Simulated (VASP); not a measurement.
A run of VASP 6.6.1:

Contents of INCAR:

```
SYSTEM = B
  PREC = Accurate
  ENCUT = 500
  EDIFF = 1E-6
  ISMEAR = -1
  SIGMA = 0.05
  LREAL = .FALSE.
  LASPH = .TRUE.
  NELM = 120
  ALGO = Normal
  ISIF = 2
  LWAVE = .FALSE.
  LCHARG = .FALSE.
  GGA = PE
  NBANDS = 10
  GGA_COMPAT = .FALSE.
```

KPOINTS

```
Automatic mesh
0
G
  16 9 7
  0 0 0
```

Contents of POSCAR:

```
B
1.0
    1.6459382411      0.0000000000      0.0000000000
    0.0000000000      2.9038668253      0.0000000000
    0.0000000000      0.0000000000      3.9659111703
B
2
Direct
    0.0000000000      0.5000000000      0.6092600000
    0.5000000000      0.0000000000      0.3907400000
```

Potentials or basis: VASP PAW PBE potentials, release 64 (B).

The run is started by

```bash
$ cat potpaw_PBE.64/B/POTCAR > POTCAR
$ mpirun -np 1 vasp_std > vasp.out
```

Hardware: 1 thread of Intel(R) Xeon(R) Processor (Emerald Rapids), on a shared host.

Estimate the wall time of this run.

Wall time 14 s on 1 thread of Intel(R) Xeon(R) Processor (Emerald Rapids), on a shared host, peak memory 0.14 GiB. Counts: scf iterations 12, k points 180.
